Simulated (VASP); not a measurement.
# SrCl2 (Fm-3m) in VASP: G0W0 quasiparticle levels with PBE

Aim: the G0W0 quasiparticle levels of SrCl2 with PBE.

Program: VASP 6.6.1. These are calculated values, not measurements. Logs are shortened: lines on timing, memory, paths and dates and some standing lists are left out, and cuts for length are marked.

## (1) The cell of the first run

It takes space group Fm-3m (No. 225, cubic). Conventional cell: a = 6.995 Å, b = 6.995 Å, c = 6.995 Å, α = 90.00°, β = 90.00°, γ = 90.00°. Within 4.0 Å of Sr (site symmetry m-3m) lie 8 Cl at 3.03 Å. Within 4.0 Å of Cl (site symmetry -43m) lie 4 Sr at 3.03 Å and 6 Cl at 3.50 Å.

## (2) G0W0 quasiparticle levels, PBE

The input, POSCAR:

```
SrCl2
1.0
    0.0000000000      3.4976509415      3.4976509415
    3.4976509415      0.0000000000      3.4976509415
    3.4976509415      3.4976509415      0.0000000000
Sr Cl
1 2
Direct
    0.0000000000      0.0000000000      0.0000000000
    0.2500000000      0.2500000000      0.2500000000
    0.7500000000      0.7500000000      0.7500000000
```

The input, INCAR.step1:

```
SYSTEM = SrCl2
PREC     = Accurate       ! precision mode
ENCUT    = 500            ! plane-wave cutoff, eV
EDIFF    = 1E-8           ! SCF threshold, eV
ISMEAR   = 0              ! smearing method
SIGMA    = 0.01           ! smearing width, eV
LREAL    = .False.        ! projectors in reciprocal space
LASPH    = .True.         ! aspherical terms in the spheres
NELM     = 100            ! most SCF steps
ALGO     = Normal         ! electronic algorithm
LWAVE    = .True.         ! write WAVECAR
LCHARG   = .False.        ! write CHGCAR
GGA      = PE             ! functional
```

The input, INCAR.step2:

```
SYSTEM = SrCl2
PREC     = Accurate       ! precision mode
ENCUT    = 500            ! plane-wave cutoff, eV
EDIFF    = 1E-8           ! SCF threshold, eV
ISMEAR   = 0              ! smearing method
SIGMA    = 0.01           ! smearing width, eV
LREAL    = .False.        ! projectors in reciprocal space
LASPH    = .True.         ! aspherical terms in the spheres
NELM     = 1              ! most SCF steps
ALGO     = Exact          ! electronic algorithm
LWAVE    = .True.         ! write WAVECAR
LCHARG   = .False.        ! write CHGCAR
GGA      = PE             ! functional
NBANDS   = 481            ! bands
LOPTICS  = .True.         ! frequency-dependent dielectric function
ISTART   = 1
```

The input, INCAR.step3:

```
SYSTEM = SrCl2
PREC     = Accurate       ! precision mode
ENCUT    = 500            ! plane-wave cutoff, eV
EDIFF    = 1E-8           ! SCF threshold, eV
ISMEAR   = 0              ! smearing method
SIGMA    = 0.01           ! smearing width, eV
LREAL    = .False.        ! projectors in reciprocal space
LASPH    = .True.         ! aspherical terms in the spheres
ALGO     = EVGW0          ! electronic algorithm
LWAVE    = .False.        ! write WAVECAR
LCHARG   = .False.        ! write CHGCAR
GGA      = PE             ! functional
NELMGW   = 1            
NBANDS   = 481            ! bands
ENCUTGW  = 180.0          ! cutoff of the response function
NOMEGA   = 96             ! frequency points
PRECFOCK = Fast         
ISTART   = 1            
NBANDSGW = 20           
OMEGAMAX = 20
```

The input, KPOINTS:

```
regular mesh
0
Gamma
  4 4 4
  0 0 0
```

Potentials or basis: VASP PAW PBE potentials, release 64 (Sr_sv_GW, Cl_GW).

Launch:

```
cat potpaw_PBE.64/Sr_sv_GW/POTCAR potpaw_PBE.64/Cl_GW/POTCAR > POTCAR
cp INCAR.step1 INCAR
mpirun -np 1 vasp_std > vasp.out
cp INCAR.step2 INCAR
mpirun -np 1 vasp_std > vasp.out
cp INCAR.step3 INCAR
mpirun -np 1 vasp_std > vasp.out
```

OUTCAR:

```text
SYSTEM = SrCl2
   PREC = Accurate
   ENCUT = 500
   EDIFF = 1E-8
   ISMEAR = 0
   LREAL = .False.
   LASPH = .True.
   GGA = PE
   NELMGW = 1
   ENCUTGW = 180.0
   PRECFOCK = Fast
   ISTART = 1

 ion  position               nearest neighbor table
   1  0.000  0.000  0.000-
   2  0.250  0.250  0.250-
   3  0.750  0.750  0.750-

  LATTYP: Found a face centered cubic cell.
 ALAT       =     6.9953018830

  Lattice vectors:

 A1 = (   0.0000000000,   3.4976509415,   3.4976509415)
 A2 = (   3.4976509415,   0.0000000000,   3.4976509415)
 A3 = (   3.4976509415,   3.4976509415,   0.0000000000)

Analysis of symmetry for initial positions (statically):
=====================================================================
 Subroutine PRICEL returns:
 Original cell was already a primitive cell.

 Routine SETGRP: Setting up the symmetry group for a
 face centered cubic supercell.

 Subroutine GETGRP returns: Found 48 space group operations
 (whereof 48 operations were pure point group operations)
 out of a pool of 48 trial point group operations.

The static configuration has the point symmetry O_h .

Analysis of symmetry for dynamics (positions and initial velocities):
=====================================================================
 Subroutine PRICEL returns:
 Original cell was already a primitive cell.

 Routine SETGRP: Setting up the symmetry group for a
 face centered cubic supercell.

 Subroutine GETGRP returns: Found 48 space group operations
 (whereof 48 operations were pure point group operations)
 out of a pool of 48 trial point group operations.

The dynamic configuration has the point symmetry O_h .

 Subroutine INISYM returns: Found 48 space group operations
 (whereof 48 operations are pure point group operations),
 and found     1 'primitive' translations

----------------------------------------------------------------------------------------

                                     Primitive cell

  volume of cell :      85.5775

  direct lattice vectors                    reciprocal lattice vectors
     0.000000000  3.497650941  3.497650941    -0.142953087  0.142953087  0.142953087
     3.497650941  0.000000000  3.497650941     0.142953087 -0.142953087  0.142953087
     3.497650941  3.497650941  0.000000000     0.142953087  0.142953087 -0.142953087

  length of vectors
     4.946425398  4.946425398  4.946425398     0.247602010  0.247602010  0.247602010

  position of ions in fractional coordinates (direct lattice)
     0.000000000  0.000000000  0.000000000
     0.250000000  0.250000000  0.250000000
     0.750000000  0.750000000  0.750000000

  ion indices of the primitive-cell ions
   primitive index   ion index
                 1           1
                 2           2
                 3           3

----------------------------------------------------------------------------------------

 KPOINTS: regular mesh

Automatic generation of k-mesh.
 Grid dimensions read from file:
 generate k-points for:    4    4    4

 Generating k-lattice:

  Cartesian coordinates                     Fractional coordinates (reciprocal lattice)
    -0.035738272  0.035738272  0.035738272     0.250000000  0.000000000  0.000000000
     0.035738272 -0.035738272  0.035738272     0.000000000  0.250000000  0.000000000
     0.035738272  0.035738272 -0.035738272     0.000000000  0.000000000  0.250000000

  Length of vectors
     0.061900503  0.061900503  0.061900503

  Shift w.r.t. Gamma in fractional coordinates (k-lattice)
     0.000000000  0.000000000  0.000000000

 Subroutine IBZKPT returns following result:
 ===========================================

 Found      8 irreducible k-points:

 Following reciprocal coordinates:
            Coordinates               Weight
  0.000000  0.000000  0.000000      1.000000
  0.250000  0.000000  0.000000      8.000000
  0.500000  0.000000  0.000000      4.000000
  0.250000  0.250000  0.000000      6.000000
  0.500000  0.250000  0.000000     24.000000
 -0.250000  0.250000  0.000000     12.000000
  0.500000  0.500000  0.000000      3.000000
 -0.250000  0.500000  0.250000      6.000000
   k-points           NKPTS =      8   k-points in BZ     NKDIM =     64   number of bands    NBANDS=    481
   number of dos      NEDOS =    301   number of ions     NIONS =      3
   total plane-waves  NPLWV =  46656
   dimension x,y,z NGX =    36 NGY =   36 NGZ =   36
   dimension x,y,z NGXF=    72 NGYF=   72 NGZF=   72
   ions per type =               1   2
   NGX,Y,Z   is equivalent  to a cutoff of  12.10, 12.10, 12.10 a.u.
   NGXF,Y,Z  is equivalent  to a cutoff of  24.20, 24.20, 24.20 a.u.
 SYSTEM =  SrCl2
   PREC   = accura    normal or accurate (medium, high low for compatibility)
   ISTART =      1    job   : 0-new  1-cont  2-samecut
   ICHARG =      0    charge: 1-file 2-atom 10-const
   ISPIN  =      1    spin polarized calculation?
   LNONCOLLINEAR =      F non collinear calculations
   LSORBIT =      F    spin-orbit coupling
   LASPH  =      T    aspherical Exc in radial PAW
   ENCUT  =  500.0 eV  36.75 Ry    6.06 a.u.   9.02  9.02  9.02*2*pi/ulx,y,z
   NELM   =     60;   NELMIN=  2; NELMDL=  0     # of ELM steps
   EDIFF  = 0.1E-07   stopping-criterion for ELM
   LREAL  =      F    real-space projection
   EDIFFG = 0.1E-06   stopping-criterion for IOM
   NSW    =      0    number of steps for IOM
   IBRION =     -1    ionic relax: 0-MD 1-quasi-New 2-CG
   NFREE  =      0    steps in history (QN), initial steepest desc. (CG)
   ISIF   =      0    stress and relaxation
   ISYM   =      3    0-nonsym 1-usesym 2-fastsym
   POTIM  = 0.5000    time-step for ionic-motion
   TEBEG  =    0.0;   TEEND  =   0.0 temperature during run
   PSTRESS=    0.0 pullay stress
   NELECT =      24.0000    total number of electrons
   NUPDOWN=      -1.0000    fix difference up-down
   EMIN   =  10.00;   EMAX   =-10.00  energy-range for DOS
   EFERMI =   0.00;   METHOD = LEGACY
   ISMEAR =     0;   SIGMA  =   0.01  broadening in eV -4-tet -1-fermi 0-gaus
   EFERMI_NEDOS =   21; number of points for ismear=-14 and -15
   IALGO  =     38    algorithm
   IMIX   =      4    mixing-type and parameters
     AMIX     =   0.40;   BMIX     =  1.00
     AMIX_MAG =   1.60;   BMIX_MAG =  1.00
  volume/ion in A,a.u.               =      28.53       192.50
  Fermi-wavevector in a.u.,A,eV,Ry     =   1.071582  2.024997 15.623409  1.148288
  Thomas-Fermi vector in A             =   2.207327
   LORBIT       =      0    0 simple, 1 ext, 2 COOP (PROOUT), +10 PAW based schemes
   GGA     = PE    functional components
   LHFCALC =     T    Hartree Fock is set to
   PRECFOCK=fast      Normal, Fast or Accurate (Low or Medium for compatibility)
   ENCUT4O =  -1.0   cutoff for four orbital integrals eV
   NKREDX  =     1    reduce k-point grid by
   NKREDY  =     1    reduce k-point grid by
   NKREDZ  =     1    reduce k-point grid by
   AEXX    =    1.0000 exact exchange contribution
   HFSCREEN=    0.0000 screening length (either q_TF or 0.3 A-1)
   HFSCREENC=   0.0000 screening length for correlation (either q_TF or 0.3 A-1)
   ENCUTFOCK=  -1.0 apply spherical cutoff to Coloumb kernel
   IVDW    =     0    specifies the selected vdW correction
   LEPSILON=     F    determine dielectric tensor
   LRPA    =     F    only Hartree local field effects (RPA)
   LRPAFORCE           =     F    calculate RPA forces
   ENCUTGW             = 180.0    cutoff for response function in eV
   ENCUTGWSOFT         = 144.0    soft cutoff for Coulomb kernel in GW response function in eV
   ENCUTLF             =  -1.0    cutoff for local field effects
   NELMGW              =     1    number of iterations in solving QP/BSE equation
   NELMHF              =     1    number of iterations in the inner HF iteration
   NKREDLFX            =     1    NKREDLFY  =   1   NKREDLFZ  =   1
 non-spin polarized calculation
 Gauss-broadening in eV      SIGMA  =   0.01
  energy-cutoff  :      500.00
  volume of cell :       85.58
 maximum number of plane-waves:      2200
  NGX = 20; NGY = 20; NGZ = 20
   NGX = 17   NGY = 17   NGZ = 17
 maximum number of plane-waves:       483

 QP shifts <psi_nk| G(iteration)W_0 |psi_nk>: iteration 1
 for sc-GW calculations column KS-energies equals QP-energies in previous step
 and V_xc(KS)=  KS-energies - (<T + V_ion + V_H > + <T+V_H+V_ion>^1  + <V_x>^1)

 k-point   1 :       0.0000    0.0000    0.0000
  band No.  KS-energies  QP-energies   sigma(KS)   V_xc(KS)     V^pw_x(r,r')   Z            occupation Imag(sigma)

      1     -32.3203     -34.0315     -20.2589     -17.4685     -28.9579       0.6132       2.0000       0.4514
      2     -14.3050     -17.0311     -19.9794     -16.5458     -23.0174       0.7939       2.0000       0.0918
      3     -14.3050     -17.0311     -19.9794     -16.5458     -23.0174       0.7939       2.0000       0.0918
      4     -14.3050     -17.0311     -19.9794     -16.5458     -23.0174       0.7939       2.0000       0.0918
      5     -12.7400     -13.9911     -16.8545     -14.9503     -24.2466       0.6570       2.0000       1.0410
      6     -11.9083     -13.1365     -17.5934     -15.6825     -24.6894       0.6427       2.0000       0.8520
[... 12 lines left out ...]
     19       9.8239      11.4726     -11.0995     -13.1649      -6.7755       0.7982       0.0000      -0.0750
     20       9.8239      11.4726     -11.0995     -13.1649      -6.7755       0.7982       0.0000      -0.0750

 k-point   2 :       0.2500    0.0000    0.0000
  band No.  KS-energies  QP-energies   sigma(KS)   V_xc(KS)     V^pw_x(r,r')   Z            occupation Imag(sigma)

      1     -32.3188     -34.0280     -20.2560     -17.4707     -28.9588       0.6136       2.0000       0.4501
      2     -14.4629     -17.0118     -19.5430     -16.2466     -23.0699       0.7733       2.0000       0.2040
      3     -14.3117     -17.0435     -19.9717     -16.5350     -23.0156       0.7949       2.0000       0.0966
      4     -14.3117     -17.0435     -19.9717     -16.5350     -23.0156       0.7949       2.0000       0.0966
      5     -12.4700     -13.8065     -17.3126     -15.3144     -24.2902       0.6688       2.0000       0.9347
      6     -12.0053     -13.2677     -17.5673     -15.6303     -24.6076       0.6518       2.0000       0.8607
[... 12 lines left out ...]
     19      10.1089      11.2272      -9.2194     -10.5974      -5.1338       0.8115       0.0000      -0.0692
     20      10.7672      11.8251      -8.6141      -9.9095      -4.6281       0.8167       0.0000      -0.0662
[... 102 lines left out ...]
      3     -14.3370     -17.0716     -19.9389     -16.4916     -23.0045       0.7932       2.0000       0.1132
      4     -14.3370     -17.0716     -19.9389     -16.4916     -23.0045       0.7932       2.0000       0.1132
      5     -12.2034     -13.4200     -17.3120     -15.4220     -24.5324       0.6437       2.0000       0.9110
      6     -11.9989     -13.4523     -18.0412     -15.9223     -24.4130       0.6859       2.0000       0.7881
[... 12 lines left out ...]
     19      10.3857      11.4362      -9.4623     -10.7667      -5.2520       0.8053       0.0000      -0.0694
     20      10.6675      11.6957      -8.0292      -9.2613      -4.3041       0.8345       0.0000      -0.0529

 k-point   8 :      -0.2500    0.5000    0.2500
  band No.  KS-energies  QP-energies   sigma(KS)   V_xc(KS)     V^pw_x(r,r')   Z            occupation Imag(sigma)

      1     -32.3163     -34.0318     -20.2509     -17.4743     -28.9601       0.6178       2.0000       0.4476
      2     -14.4985     -17.0233     -19.4953     -16.2104     -23.0743       0.7686       2.0000       0.2141
      3     -14.4985     -17.0233     -19.4953     -16.2104     -23.0743       0.7686       2.0000       0.2141
      4     -14.3373     -17.0701     -19.9374     -16.4904     -23.0034       0.7928       2.0000       0.1133
      5     -12.0926     -13.4403     -17.7321     -15.7065     -24.4632       0.6653       2.0000       0.8393
      6     -12.0926     -13.4403     -17.7321     -15.7065     -24.4632       0.6653       2.0000       0.8393
[... 12 lines left out ...]
     19      11.1508      12.0558      -7.5487      -8.6573      -3.5416       0.8164       0.0000      -0.0782
     20      11.4256      12.4884      -8.7577     -10.0704      -4.6171       0.8096       0.0000      -0.0702
```

Wall time 34 min (1 thread of Intel Xeon Platinum 8259CL at 2.50GHz (Skylake/Cascade Lake), shared host); peak memory 2 GiB.

What came out:

```yaml
Quasiparticle_gap: 7.57 eV
Least_direct_quasiparticle_gap: 7.94 eV
Band_gap_of_the_starting_levels_on_the_mesh: 5.31 eV
Least_direct_gap_of_the_starting_levels_on_the_mesh: 5.51 eV
```

Caveat: the k points lie up to 0.39 Å⁻¹ apart; bands, screening cutoff and mesh are small and nothing is extrapolated, so the quasiparticle values aren't converged.
